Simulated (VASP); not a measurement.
# Be3Se2S (R-3m) in VASP: single point with PBE

Aim: the single point of Be3Se2S with PBE.

Program: VASP 6.6.1. These are calculated values, not measurements. Logs are shortened: lines on timing, memory, paths and dates and some standing lists are left out, and cuts for length are marked.

### Step 1. The cell of the first run

The structure is trigonal, space group R-3m (No. 166). Conventional cell: a = 5.888 Å, b = 5.888 Å, c = 10.792 Å, α = 90.00°, β = 90.00°, γ = 120.00°. Be (site symmetry 2/m) has 2 Se at 2.18 Å and 2 S at 2.47 Å and 4 Be at 2.94 Å within 3.0 Å. Within 2.9 Å of Se (site symmetry 3m) lie 3 Be at 2.18 Å. S (site symmetry -3m) has 6 Be at 2.47 Å and 8 Se at 3.16 to 3.43 Å within 3.5 Å.

The cell was generated, and may not be a known phase.

### Step 2. Single point, PBE

Input file INCAR:

```
PREC = Accurate ; ENCUT = 600
EDIFF = 1E-6 ; ISMEAR = 0
SIGMA = 0.15 ; LREAL = F
LASPH = T ; NELM = 120
ALGO = Normal ; ISIF = 2
LWAVE = F ; LCHARG = T
GGA = PE ; LELF = T
LVHAR = T ; NBANDS = 21
GGA_COMPAT = F
```

Input file KPOINTS:

```
regular mesh
0
Gamma
  3 3 3
```

Input file POSCAR:

```
Be3Se2S
1.0
    2.9438258828      1.6996186659      3.5972628609
   -2.9438258828      1.6996186659      3.5972628609
    0.0000000000     -3.3992373318      3.5972628609
Be Se S
3 2 1
Direct
    0.5000000000      0.5000000000      0.0000000000
    0.0000000000      0.5000000000      0.5000000000
    0.5000000000      0.0000000000      0.5000000000
    0.2069537605      0.2069537605      0.2069537605
    0.7930462395      0.7930462395      0.7930462395
    0.5000000000      0.5000000000      0.5000000000
```

Potentials or basis: VASP PAW PBE potentials, release 64 (Be, Se, S).

Launch:

```
$ cat potpaw_PBE.64/Be/POTCAR potpaw_PBE.64/Se/POTCAR potpaw_PBE.64/S/POTCAR > POTCAR
$ mpirun -np 1 vasp_std > vasp.out
```

OUTCAR:

```text
PREC = Accurate
   ENCUT = 600
   EDIFF = 1E-6
   ISMEAR = 0
   LREAL = F
   LASPH = T
   NELM = 120
   ISIF = 2
   GGA = PE

 ion  position               nearest neighbor table
   1  0.500  0.500  0.000-   4 2.18   5 2.18   6 2.47   6 2.47
   2  0.000  0.500  0.500-   4 2.18   5 2.18   6 2.47   6 2.47
   3  0.500  0.000  0.500-   4 2.18   5 2.18   6 2.47   6 2.47
   4  0.207  0.207  0.207-   2 2.18   3 2.18   1 2.18
   5  0.793  0.793  0.793-   2 2.18   3 2.18   1 2.18
   6  0.500  0.500  0.500-   2 2.47   3 2.47   3 2.47   2 2.47   1 2.47   1 2.47

  LATTYP: Found a trigonal (rhomboedric) cell.
 ALAT       =     4.9492539365
 COS(alpha) =     0.2924212852

  Lattice vectors:

 A1 = (   2.9438258828,   1.6996186659,   3.5972628609)
 A2 = (  -2.9438258828,   1.6996186659,   3.5972628609)
 A3 = (   0.0000000000,  -3.3992373318,   3.5972628609)

Analysis of symmetry for initial positions (statically):
=====================================================================
 Subroutine PRICEL returns:
 Original cell was already a primitive cell.

 Routine SETGRP: Setting up the symmetry group for a
 trigonal (rhombohedral) supercell.

 Subroutine GETGRP returns: Found 12 space group operations
 (whereof 12 operations were pure point group operations)
 out of a pool of 12 trial point group operations.

The static configuration has the point symmetry D_3d.

Analysis of symmetry for dynamics (positions and initial velocities):
=====================================================================
 Subroutine PRICEL returns:
 Original cell was already a primitive cell.

 Routine SETGRP: Setting up the symmetry group for a
 trigonal (rhombohedral) supercell.

 Subroutine GETGRP returns: Found 12 space group operations
 (whereof 12 operations were pure point group operations)
 out of a pool of 12 trial point group operations.

The dynamic configuration has the point symmetry D_3d.

 Subroutine INISYM returns: Found 12 space group operations
 (whereof 12 operations are pure point group operations),
 and found     1 'primitive' translations

----------------------------------------------------------------------------------------

                                     Primitive cell

  volume of cell :     107.9909

  direct lattice vectors                    reciprocal lattice vectors
     2.943825883  1.699618666  3.597262861     0.169847002  0.098061212  0.092663046
    -2.943825883  1.699618666  3.597262861    -0.169847002  0.098061212  0.092663046
     0.000000000 -3.399237332  3.597262861     0.000000000 -0.196122424  0.092663046

  length of vectors
     4.949253937  4.949253937  4.949253937     0.216911146  0.216911146  0.216911146

  position of ions in fractional coordinates (direct lattice)
     0.500000000  0.500000000  0.000000000
     0.000000000  0.500000000  0.500000000
     0.500000000  0.000000000  0.500000000
     0.206953760  0.206953760  0.206953760
     0.793046240  0.793046240  0.793046240
     0.500000000  0.500000000  0.500000000

  ion indices of the primitive-cell ions
   primitive index   ion index
                 1           1
                 2           2
                 3           3
                 4           4
                 5           5
                 6           6

----------------------------------------------------------------------------------------

 KPOINTS: regular mesh

Automatic generation of k-mesh.
 Grid dimensions read from file:
 generate k-points for:    3    3    3

 Generating k-lattice:

  Cartesian coordinates                     Fractional coordinates (reciprocal lattice)
     0.056615667  0.032687071  0.030887682     0.333333333  0.000000000 -0.000000000
    -0.056615667  0.032687071  0.030887682     0.000000000  0.333333333 -0.000000000
     0.000000000 -0.065374141  0.030887682    -0.000000000 -0.000000000  0.333333333

  Length of vectors
     0.072303715  0.072303715  0.072303715

  Shift w.r.t. Gamma in fractional coordinates (k-lattice)
     0.000000000  0.000000000  0.000000000

 Subroutine IBZKPT returns following result:
 ===========================================

 Found      6 irreducible k-points:

 Following reciprocal coordinates:
            Coordinates               Weight
  0.000000  0.000000  0.000000      1.000000
  0.333333  0.000000  0.000000      6.000000
  0.333333  0.333333  0.000000      6.000000
 -0.333333  0.333333  0.000000      6.000000
  0.333333  0.333333  0.333333      2.000000
 -0.333333  0.333333  0.333333      6.000000
   k-points           NKPTS =      6   k-points in BZ     NKDIM =      6   number of bands    NBANDS=     21
   number of dos      NEDOS =    301   number of ions     NIONS =      6
   total plane-waves  NPLWV =  64000
   dimension x,y,z NGX =    40 NGY =   40 NGZ =   40
   dimension x,y,z NGXF=    80 NGYF=   80 NGZF=   80
   ions per type =               3   2   1
   NGX,Y,Z   is equivalent  to a cutoff of  13.44, 13.44, 13.44 a.u.
   NGXF,Y,Z  is equivalent  to a cutoff of  26.87, 26.87, 26.87 a.u.
 SYSTEM =  unknown system
   PREC   = accura    normal or accurate (medium, high low for compatibility)
   ISTART =      0    job   : 0-new  1-cont  2-samecut
   ICHARG =      2    charge: 1-file 2-atom 10-const
   ISPIN  =      1    spin polarized calculation?
   LNONCOLLINEAR =      F non collinear calculations
   LSORBIT =      F    spin-orbit coupling
   LASPH  =      T    aspherical Exc in radial PAW
   ENCUT  =  600.0 eV  44.10 Ry    6.64 a.u.   9.88  9.88  9.88*2*pi/ulx,y,z
   NELM   =    120;   NELMIN=  2; NELMDL= -5     # of ELM steps
   EDIFF  = 0.1E-05   stopping-criterion for ELM
   LREAL  =      F    real-space projection
   EDIFFG = 0.1E-04   stopping-criterion for IOM
   NSW    =      0    number of steps for IOM
   IBRION =     -1    ionic relax: 0-MD 1-quasi-New 2-CG
   NFREE  =      0    steps in history (QN), initial steepest desc. (CG)
   ISIF   =      2    stress and relaxation
   ISYM   =      2    0-nonsym 1-usesym 2-fastsym
   POTIM  = 0.5000    time-step for ionic-motion
   TEBEG  =    0.0;   TEEND  =   0.0 temperature during run
   PSTRESS=    0.0 pullay stress
   NELECT =      24.0000    total number of electrons
   NUPDOWN=      -1.0000    fix difference up-down
   EMIN   =  10.00;   EMAX   =-10.00  energy-range for DOS
   EFERMI =   0.00;   METHOD = LEGACY
   ISMEAR =     0;   SIGMA  =   0.15  broadening in eV -4-tet -1-fermi 0-gaus
   EFERMI_NEDOS =   21; number of points for ismear=-14 and -15
   IALGO  =     38    algorithm
   IMIX   =      4    mixing-type and parameters
     AMIX     =   0.40;   BMIX     =  1.00
     AMIX_MAG =   1.60;   BMIX_MAG =  1.00
  volume/ion in A,a.u.               =      18.00       121.46
  Fermi-wavevector in a.u.,A,eV,Ry     =   0.991630  1.873909 13.379012  0.983330
  Thomas-Fermi vector in A             =   2.123385
   LORBIT       =      0    0 simple, 1 ext, 2 COOP (PROOUT), +10 PAW based schemes
   GGA     = PE    functional components
   LHFCALC =     F    Hartree Fock is set to
   AEXX    =    0.0000 exact exchange contribution
   IVDW    =     0    specifies the selected vdW correction
   LEPSILON=     F    determine dielectric tensor
   LRPA    =     F    only Hartree local field effects (RPA)
 non-spin polarized calculation
 Gauss-broadening in eV      SIGMA  =   0.15
  energy-cutoff  :      600.00
  volume of cell :      107.99
 maximum number of plane-waves:      3620
   NGX = 19   NGY = 19   NGZ = 19

 number of electron      23.9999998 magnetization

 Free energy of the ion-electron system (eV)
  ---------------------------------------------------
  ext. energy  EPLUGINS =         0.00000000
  ---------------------------------------------------
  free energy    TOTEN  =       -23.69027693 eV

  energy without entropy =      -23.69027693  energy(sigma->0) =      -23.69027693

 E-fermi :   3.9371     XC(G=0):  -9.1020

 val. band max:        3.2783188282   @ k =   0.3333   0.3333   0.3333
 cond. band min:       5.1396916772   @ k =   0.3333   0.3333   0.0000
 fundamental gap:      1.8613728489
 Fermi energy:         3.9370944482

 k-point     1 :       0.0000    0.0000    0.0000
  band No.  band energies     occupation
      1     -10.5925      2.00000
      2      -9.0870      2.00000
      3      -7.7369      2.00000
      4      -1.2404      2.00000
      5      -0.6140      2.00000
      6      -0.6140      2.00000
[... 13 lines left out ...]
     20      12.0134      0.00000
     21      12.5416      0.00000

 k-point     2 :       0.3333    0.0000    0.0000
  band No.  band energies     occupation
      1     -10.2142      2.00000
      2      -9.3930      2.00000
      3      -8.0055      2.00000
      4      -1.5355      2.00000
      5      -1.1443      2.00000
      6      -1.0099      2.00000
[... 13 lines left out ...]
     20      10.6024      0.00000
     21      10.7375      0.00000

 k-point     3 :       0.3333    0.3333    0.0000
  band No.  band energies     occupation
      1     -10.0171      2.00000
      2      -9.3723      2.00000
      3      -8.2849      2.00000
      4      -2.0695      2.00000
      5      -1.8385      2.00000
      6      -0.6704      2.00000
[... 13 lines left out ...]
     20       9.9660      0.00000
     21      10.9982      0.00000

 k-point     4 :      -0.3333    0.3333    0.0000
  band No.  band energies     occupation
      1      -9.8072      2.00000
      2      -9.5194      2.00000
      3      -8.4376      2.00000
      4      -1.7754      2.00000
      5      -1.7275      2.00000
      6      -0.6990      2.00000
[... 13 lines left out ...]
     20      10.0972      0.00000
     21      10.6476      0.00000

 k-point     5 :       0.3333    0.3333    0.3333
  band No.  band energies     occupation
      1      -9.9922      2.00000
      2      -9.3303      2.00000
      3      -8.2719      2.00000
      4      -1.9242      2.00000
      5      -1.3057      2.00000
      6      -1.3057      2.00000
[... 13 lines left out ...]
     20       9.8342      0.00000
     21      10.8407      0.00000

 k-point     6 :      -0.3333    0.3333    0.3333
  band No.  band energies     occupation
      1      -9.6791      2.00000
      2      -9.4178      2.00000
      3      -8.6477      2.00000
      4      -2.3258      2.00000
      5      -1.8300      2.00000
      6      -1.1542      2.00000
[... 13 lines left out ...]
     20       9.7372      0.00000
     21      10.5667      0.00000

------------------------ aborting loop because EDIFF is reached ----------------------------------------

  FORCE on cell =-STRESS in cart. coord.  units (eV):
  Direction    XX          YY          ZZ          XY          YZ          ZX
  --------------------------------------------------------------------------------------
  -------------------------------------------------------------------------------------
  Total        0.1276032      0.1276032     -0.2306801      0.0000000     -0.0000000     -0.0000000
  in kB        1.8931503      1.8931503     -3.4224234      0.0000000     -0.0000000     -0.0000000
  external PRESSURE =       0.1212924 kB  Pullay stress =       0.0000000 kB

 VOLUME and BASIS-vectors are now :
 -----------------------------------------------------------------------------
  energy-cutoff  :      600.00
  volume of cell :      107.99
      direct lattice vectors                 reciprocal lattice vectors
     2.943825883  1.699618666  3.597262861     0.169847002  0.098061212  0.092663046
    -2.943825883  1.699618666  3.597262861    -0.169847002  0.098061212  0.092663046
     0.000000000 -3.399237332  3.597262861     0.000000000 -0.196122424  0.092663046

 POSITION                                       TOTAL-FORCE (eV/Angst)
 -----------------------------------------------------------------------------------
      0.00000      1.69962      3.59726         0.000000     -0.000000     -0.000000
     -1.47191     -0.84981      3.59726        -0.000000     -0.000000     -0.000000
      1.47191     -0.84981      3.59726         0.000000     -0.000000     -0.000000
      0.00000      0.00000      2.23340        -0.000000     -0.000000      0.042871
      0.00000      0.00000      8.55839        -0.000000      0.000000     -0.042871
      0.00000      0.00000      5.39589         0.000000     -0.000000      0.000000
 -----------------------------------------------------------------------------------
    total drift:                                0.000000      0.000000      0.000000

  FREE ENERGIE OF THE ION-ELECTRON SYSTEM (eV)
  ---------------------------------------------------
  free  energy   TOTEN  =       -23.6902769293 eV

  energy  without entropy=      -23.6902769293  energy(sigma->0) =      -23.69027693
```

Wall time 24 s (1 thread of Intel Xeon (Emerald Rapids), shared host); peak memory 0.24 GiB.

Results:

- Free energy: -23.6903 eV
- Pressure: 0.0 GPa
- Largest force: 0.043 eV/Å
- Band gap on the k mesh: 1.86 eV (least direct gap 2.42 eV)

Forces in eV/Å, atoms in the order of the input:
```
Be   0.000  0.000  0.000
Be   0.000  0.000  0.000
Be   0.000  0.000  0.000
Se   0.000  0.000  0.043
Se   0.000  0.000 -0.043
S    0.000  0.000  0.000
```

Levels at points of the mesh, in eV from the valence-band top:
```
           k point  band 9  band 10  band 11  band 12  band 13  band 14  band 15  band 16
(0.00, 0.00, 0.00)   -2.65    -1.78    -1.78    -1.43     2.23     3.07     3.07     3.11
```

Caveat: the k points lie up to 0.45 Å⁻¹ apart.
